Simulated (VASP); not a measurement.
# GaP in VASP: further runs

Runs on GaP. Level: PBE. Tasks: single point.

Program: VASP 6.6.1. These are calculated values, not measurements. Logs are shortened: lines on timing, memory, paths and dates and some standing lists are left out, and cuts for length are marked.

## 1. The cell of the first run

It takes space group Cm (No. 8, monoclinic). The conventional cell has a = 6.602 Å, b = 3.893 Å, c = 3.893 Å, α = 90.00°, β = 123.51°, γ = 90.00°. Within 3.1 Å of Ga (site symmetry m) lie 4 P at 2.36 to 2.41 Å. P (site symmetry m) has 4 Ga at 2.36 to 2.41 Å within 3.1 Å.

## 2. Single point, PBE (shear of c along a, cell held: +4.5 %, then relaxed in part)

INCAR

```
PREC     = Accurate       # precision mode
ENCUT    = 520            # plane-wave cutoff, eV
EDIFF    = 1E-6           # SCF threshold, eV
ISMEAR   = 0              # smearing method
SIGMA    = 0.02           # smearing width, eV
LREAL    = F              # projectors in reciprocal space
LASPH    = T              # aspherical terms in the spheres
NELM     = 100            # most SCF steps
ALGO     = Normal         # electronic algorithm
ISIF     = 2              # what is computed and relaxed
LWAVE    = F              # write WAVECAR
LCHARG   = F              # write CHGCAR
GGA      = PE             # functional
NBANDS   = 26             # bands
```

KPOINTS

```
Automatic mesh
0
Gamma
  8 8 6
```

POSCAR

```
GaP
1.0
    2.7525584901      2.7525584901      0.0000000000
   -2.7525584901      2.7525584901      0.0000000000
    0.1751717497      0.1751717497      5.5051169803
Ga P
2 2
Direct
   -0.0041387053      0.0000000000      0.0002305106
    0.4958612947      0.5000000000      0.5002305106
    0.5041387053      0.0000000000      0.7497694894
    0.0041387053      0.5000000000      0.2497694894
```

Potentials or basis: VASP PAW PBE potentials, release 64 (Ga_d, P).

Run with:

```console
$ cat potpaw_PBE.64/Ga_d/POTCAR potpaw_PBE.64/P/POTCAR > POTCAR
$ mpirun -np 1 vasp_std > vasp.out
```

OUTCAR:

```text
PREC = Accurate
   ENCUT = 520
   EDIFF = 1E-6
   ISMEAR = 0
   LREAL = F
   LASPH = T
   NELM = 100
   ISIF = 2
   GGA = PE

 ion  position               nearest neighbor table
   1  0.996  0.000  0.000-   3 2.36   4 2.38   4 2.38   3 2.41
   2  0.496  0.500  0.500-   4 2.36   3 2.38   3 2.38   4 2.41
   3  0.504  0.000  0.750-   1 2.36   2 2.38   2 2.38   1 2.41
   4  0.004  0.500  0.250-   2 2.36   1 2.38   1 2.38   2 2.41

  LATTYP: Found a simple monoclinic cell.
 ALAT       =     3.8927055479
 B/A-ratio  =     1.0000000000
 C/A-ratio  =     1.4156447295
 COS(beta)  =    -0.0449545066

  Lattice vectors:

 A1 = (   2.7525584901,   2.7525584901,   0.0000000000)
 A2 = (   2.7525584901,  -2.7525584901,   0.0000000000)
 A3 = (  -0.1751717497,  -0.1751717497,  -5.5051169803)

Analysis of symmetry for initial positions (statically):
=====================================================================
 Subroutine PRICEL returns following result:

  LATTYP: Found a base centered monoclinic cell.
 ALAT       =     6.6024357464
 B/A-ratio  =     0.5895862826
 C/A-ratio  =     0.5895862826
 COS(beta)  =    -0.5520652413

  Lattice vectors:

 A1 = (  -2.6649726153,   0.0875858749,   2.7525584902)
 A2 = (   0.0875858749,  -2.6649726152,   2.7525584902)
 A3 = (   2.7525584901,   2.7525584901,   0.0000000000)

   2 primitive cells build up your supercell.

 Routine SETGRP: Setting up the symmetry group for a
 simple monoclinic supercell.

 Subroutine GETGRP returns: Found  2 space group operations
 (whereof  2 operations were pure point group operations)
 out of a pool of  4 trial point group operations.

The static configuration has the point symmetry C_1h.

Analysis of symmetry for dynamics (positions and initial velocities):
=====================================================================
 Subroutine PRICEL returns following result:

  LATTYP: Found a base centered monoclinic cell.
 ALAT       =     6.6024357464
 B/A-ratio  =     0.5895862826
 C/A-ratio  =     0.5895862826
 COS(beta)  =    -0.5520652413

  Lattice vectors:

 A1 = (  -2.6649726153,   0.0875858749,   2.7525584902)
 A2 = (   0.0875858749,  -2.6649726152,   2.7525584902)
 A3 = (   2.7525584901,   2.7525584901,   0.0000000000)

   2 primitive cells build up your supercell.

 Routine SETGRP: Setting up the symmetry group for a
 simple monoclinic supercell.

 Subroutine GETGRP returns: Found  2 space group operations
 (whereof  2 operations were pure point group operations)
 out of a pool of  4 trial point group operations.

The dynamic configuration has the point symmetry C_1h.

 Subroutine INISYM returns: Found  2 space group operations
 (whereof  2 operations are pure point group operations),
 and found     2 'primitive' translations

----------------------------------------------------------------------------------------

                                     Primitive cell

  volume of cell :      41.7099

  direct lattice vectors                    reciprocal lattice vectors
    -2.664972615  0.087585875  2.752558490    -0.181649183  0.181649183  0.181649183
     0.087585875 -2.664972615  2.752558490     0.181649183 -0.181649183  0.181649183
     2.752558490  2.752558490  0.000000000     0.181649183  0.181649183  0.170089099

  length of vectors
     3.832274594  3.832274594  3.892705548     0.314625614  0.314625614  0.308096012

  position of ions in fractional coordinates (direct lattice)
     0.000230511  0.000230511  0.996091805
     0.749769489  0.749769489  0.253908195

  ion indices of the primitive-cell ions
   primitive index   ion index
                 1           1
                 2           3

----------------------------------------------------------------------------------------

 KPOINTS: Automatic mesh

Automatic generation of k-mesh.
 Grid dimensions read from file:
 generate k-points for:    8    8    6

 Generating k-lattice:

  Cartesian coordinates                     Fractional coordinates (reciprocal lattice)
     0.022706148  0.022706148 -0.001445010     0.125000000  0.000000000 -0.000000000
    -0.022706148  0.022706148  0.000000000     0.000000000  0.125000000  0.000000000
     0.000000000  0.000000000  0.030274864     0.000000000  0.000000000  0.166666667

  Length of vectors
     0.032143839  0.032111342  0.030274864

  Shift w.r.t. Gamma in fractional coordinates (k-lattice)
     0.000000000  0.000000000  0.000000000

 Subroutine IBZKPT returns following result:
 ===========================================

 Found    130 irreducible k-points:

 Following reciprocal coordinates:
            Coordinates               Weight
  0.000000  0.000000  0.000000      1.000000
  0.125000  0.000000  0.000000      2.000000
  0.250000  0.000000  0.000000      2.000000
  0.375000  0.000000  0.000000      2.000000
  0.500000  0.000000  0.000000      1.000000
  0.000000  0.125000  0.000000      2.000000
[... 16 lines left out ...]
  0.250000  0.500000  0.000000      2.000000
  0.375000  0.500000  0.000000      2.000000
 [... further k-points ...]
   k-points           NKPTS =    130   k-points in BZ     NKDIM =    130   number of bands    NBANDS=     26
   number of dos      NEDOS =    301   number of ions     NIONS =      4
   total plane-waves  NPLWV =  37800
   dimension x,y,z NGX =    30 NGY =   30 NGZ =   42
   dimension x,y,z NGXF=    60 NGYF=   60 NGZF=   84
   ions per type =               2   2
   NGX,Y,Z   is equivalent  to a cutoff of  12.81, 12.81, 12.67 a.u.
   NGXF,Y,Z  is equivalent  to a cutoff of  25.62, 25.62, 25.34 a.u.
 SYSTEM =  unknown system
   PREC   = accura    normal or accurate (medium, high low for compatibility)
   ISTART =      0    job   : 0-new  1-cont  2-samecut
   ICHARG =      2    charge: 1-file 2-atom 10-const
   ISPIN  =      1    spin polarized calculation?
   LNONCOLLINEAR =      F non collinear calculations
   LSORBIT =      F    spin-orbit coupling
   LASPH  =      T    aspherical Exc in radial PAW
   ENCUT  =  520.0 eV  38.22 Ry    6.18 a.u.   7.24  7.24 10.25*2*pi/ulx,y,z
   NELM   =    100;   NELMIN=  2; NELMDL= -5     # of ELM steps
   EDIFF  = 0.1E-05   stopping-criterion for ELM
   LREAL  =      F    real-space projection
   EDIFFG = 0.1E-04   stopping-criterion for IOM
   NSW    =      0    number of steps for IOM
   IBRION =     -1    ionic relax: 0-MD 1-quasi-New 2-CG
   NFREE  =      0    steps in history (QN), initial steepest desc. (CG)
   ISIF   =      2    stress and relaxation
   ISYM   =      2    0-nonsym 1-usesym 2-fastsym
   POTIM  = 0.5000    time-step for ionic-motion
   TEBEG  =    0.0;   TEEND  =   0.0 temperature during run
   PSTRESS=    0.0 pullay stress
   NELECT =      36.0000    total number of electrons
   NUPDOWN=      -1.0000    fix difference up-down
   EMIN   =  10.00;   EMAX   =-10.00  energy-range for DOS
   EFERMI =   0.00;   METHOD = LEGACY
   ISMEAR =     0;   SIGMA  =   0.02  broadening in eV -4-tet -1-fermi 0-gaus
   EFERMI_NEDOS =   21; number of points for ismear=-14 and -15
   IALGO  =     38    algorithm
   IMIX   =      4    mixing-type and parameters
     AMIX     =   0.40;   BMIX     =  1.00
     AMIX_MAG =   1.60;   BMIX_MAG =  1.00
  volume/ion in A,a.u.               =      20.85       140.74
  Fermi-wavevector in a.u.,A,eV,Ry     =   1.237141  2.337857 20.823951  1.530517
  Thomas-Fermi vector in A             =   2.371720
   LORBIT       =      0    0 simple, 1 ext, 2 COOP (PROOUT), +10 PAW based schemes
   GGA     = PE    functional components
   LHFCALC =     F    Hartree Fock is set to
   AEXX    =    0.0000 exact exchange contribution
   IVDW    =     0    specifies the selected vdW correction
   LEPSILON=     F    determine dielectric tensor
   LRPA    =     F    only Hartree local field effects (RPA)
 non-spin polarized calculation
 Gauss-broadening in eV      SIGMA  =   0.02
  energy-cutoff  :      520.00
  volume of cell :       83.42
 maximum number of plane-waves:      2262
 NGX is ok and might be reduce to    30
   NGX = 15   NGY = 15   NGZ = 21

 number of electron      35.9999985 magnetization

 Free energy of the ion-electron system (eV)
  ---------------------------------------------------
  ext. energy  EPLUGINS =         0.00000000
  ---------------------------------------------------
  free energy    TOTEN  =       -18.22051387 eV

  energy without entropy =      -18.22051387  energy(sigma->0) =      -18.22051387

 E-fermi :   4.6089     XC(G=0):  -9.6992

 val. band max:        4.5077096365   @ k =   0.0000   0.0000   0.0000
 cond. band min:       5.6197096809   @ k =   0.5000   0.0000   0.5000
 fundamental gap:      1.1120000444
 Fermi energy:         4.6088781535

 k-point     1 :       0.0000    0.0000    0.0000
  band No.  band energies     occupation
      1     -10.2595      2.00000
      2     -10.1540      2.00000
      3     -10.1528      2.00000
      4     -10.1515      2.00000
      5     -10.0956      2.00000
      6     -10.0943      2.00000
[... 18 lines left out ...]
     25      13.0519      0.00000
     26      14.1082      0.00000

 k-point     2 :       0.1250    0.0000    0.0000
  band No.  band energies     occupation
      1     -10.2551      2.00000
      2     -10.1617      2.00000
      3     -10.1504      2.00000
      4     -10.1484      2.00000
      5     -10.1005      2.00000
      6     -10.0963      2.00000
[... 18 lines left out ...]
     25      13.3882      0.00000
     26      13.5170      0.00000

 k-point     3 :       0.2500    0.0000    0.0000
  band No.  band energies     occupation
      1     -10.2449      2.00000
      2     -10.1820      2.00000
      3     -10.1437      2.00000
      4     -10.1395      2.00000
      5     -10.1109      2.00000
      6     -10.1023      2.00000
[... 572 lines left out ...]
 k-point    23 :       0.2500    0.5000    0.0000
  band No.  band energies     occupation
      1     -10.2405      2.00000
      2     -10.2405      2.00000
      3     -10.1139      2.00000
      4     -10.1139      2.00000
      5     -10.1040      2.00000
      6     -10.1040      2.00000
[... 18 lines left out ...]
     25      13.0618      0.00000
     26      13.0618      0.00000

 k-point    24 :       0.3750    0.5000    0.0000
  band No.  band energies     occupation
      1     -10.2539      2.00000
      2     -10.2539      2.00000
      3     -10.1021      2.00000
      4     -10.1021      2.00000
      5     -10.0957      2.00000
      6     -10.0957      2.00000
[... 18 lines left out ...]
     25      14.0097      0.00000
     26      14.0097      0.00000

 [... further k-points ...]

------------------------ aborting loop because EDIFF is reached ----------------------------------------

  FORCE on cell =-STRESS in cart. coord.  units (eV):
  Direction    XX          YY          ZZ          XY          YZ          ZX
  --------------------------------------------------------------------------------------
  -------------------------------------------------------------------------------------
  Total        0.0197233      0.0197233      0.1063742     -0.0448061     -1.0627288     -1.0627290
  in kB        0.3788091      0.3788091      2.0430418     -0.8605541    -20.4109573    -20.4109604
  external PRESSURE =       0.9335533 kB  Pullay stress =       0.0000000 kB

 VOLUME and BASIS-vectors are now :
 -----------------------------------------------------------------------------
  energy-cutoff  :      520.00
  volume of cell :       83.42
      direct lattice vectors                 reciprocal lattice vectors
     2.752558490  2.752558490  0.000000000     0.181649183  0.181649183 -0.011560083
    -2.752558490  2.752558490  0.000000000    -0.181649183  0.181649183  0.000000000
     0.175171750  0.175171750  5.505116980     0.000000000  0.000000000  0.181649183

 POSITION                                       TOTAL-FORCE (eV/Angst)
 -----------------------------------------------------------------------------------
      2.74121      2.74121      0.00127         0.001824      0.001824      0.000369
      0.07623      2.82879      2.75383         0.001824      0.001824      0.000369
      1.51901      1.51901      4.12757        -0.001824     -0.001824     -0.000369
     -1.32113      1.43142      1.37501        -0.001824     -0.001824     -0.000369
 -----------------------------------------------------------------------------------
    total drift:                               -0.000609     -0.000609      0.000410

  FREE ENERGIE OF THE ION-ELECTRON SYSTEM (eV)
  ---------------------------------------------------
  free  energy   TOTEN  =       -18.2205138746 eV

  energy  without entropy=      -18.2205138746  energy(sigma->0) =      -18.22051387
```

Wall time 6.3 min (1 thread of Intel Xeon 8259CL, shared host); peak memory 0.35 GiB.

What came out:

```yaml
Free_energy: -18.2205 eV
Pressure: 0.1 GPa
Band_gap_on_the_k_mesh: 1.11 eV
```

Forces on the atoms (eV/Å):
```
Ga   0.002  0.002  0.000
Ga   0.002  0.002  0.000
P   -0.002 -0.002  0.000
P   -0.002 -0.002  0.000
```

Stress tensor (GPa, compression positive):
```
 0.04 -0.09 -2.04
-0.09  0.04 -2.04
-2.04 -2.04  0.20
```

Caveat: the cell differs from its parent crystal (shear of c along a, cell held: +4.5 %, then relaxed in part). A k mesh can miss the band edges.

## 3. Single point, PBE (biaxial strain in the a-b plane: -3.0 %)

INCAR

```
SYSTEM = GaP
PREC = Accurate
ENCUT = 520
EDIFF = 1E-7
ISMEAR = 0
SIGMA = 0.02
LREAL = .False.
LASPH = .True.
NELM = 80
ALGO = Normal
ISIF = 2
LWAVE = .False.
LCHARG = .True.
GGA = PE
LELF = .True.
LVHAR = .True.
NBANDS = 26
```

KPOINTS

```
Automatic mesh
0
Gamma
  8 8 6
  0 0 0
```

POSCAR

```
GaP
1.0
    2.6699817363      2.6699817363      0.0000000000
   -2.6699817363      2.6699817363      0.0000000000
    0.0000000000      0.0000000000      5.6042090878
Ga P
2 2
Direct
    0.0000000000      0.0000000000      0.0000000000
    0.5000000000      0.5000000000      0.5000000000
    0.5000000000      0.0000000000      0.7500000000
    0.0000000000      0.5000000000      0.2500000000
```

Potentials or basis: VASP PAW PBE potentials, release 64 (Ga_d, P).

Run with:

```console
$ cat potpaw_PBE.64/Ga_d/POTCAR potpaw_PBE.64/P/POTCAR > POTCAR
$ mpirun -np 1 vasp_std > vasp.out
```

It took 47 s on 1 thread of AMD EPYC 9R45 (Zen 5), shared host; peak memory 0.21 GiB.

The run converged. Its results:

- Free energy: -18.1845 eV
- Pressure: 3.6 GPa
- Band gap on the k mesh: 1.38 eV

Stress tensor (GPa, compression positive):
```
4.92 0.00 0.00
0.00 4.92 0.00
0.00 0.00 1.02
```

Levels at points of the mesh, in eV from the valence-band top:
```csv
k point,band 16,band 17,band 18,band 19,band 20,band 21
"(0.00, 0.00, 0.00)",-0.30,0.00,0.00,1.77,1.82,2.02
"(0.50, 0.00, 0.00)",-3.71,-1.09,-1.09,3.37,3.37,5.43
"(0.50, 0.50, 0.00)",-2.94,-2.91,-2.91,1.42,1.42,1.56
"(0.00, 0.00, 0.50)",-1.63,-1.63,-1.63,2.34,2.34,3.66
"(0.50, 0.00, 0.50)",-1.44,-1.02,-1.02,1.56,1.56,4.50
"(0.50, 0.50, 0.50)",-3.73,-3.57,-3.57,4.33,4.33,4.46
```

Caveat: the cell differs from its parent crystal (biaxial strain in the a-b plane: -3.0 %); the cell stands under pressure. A k mesh can miss the band edges.
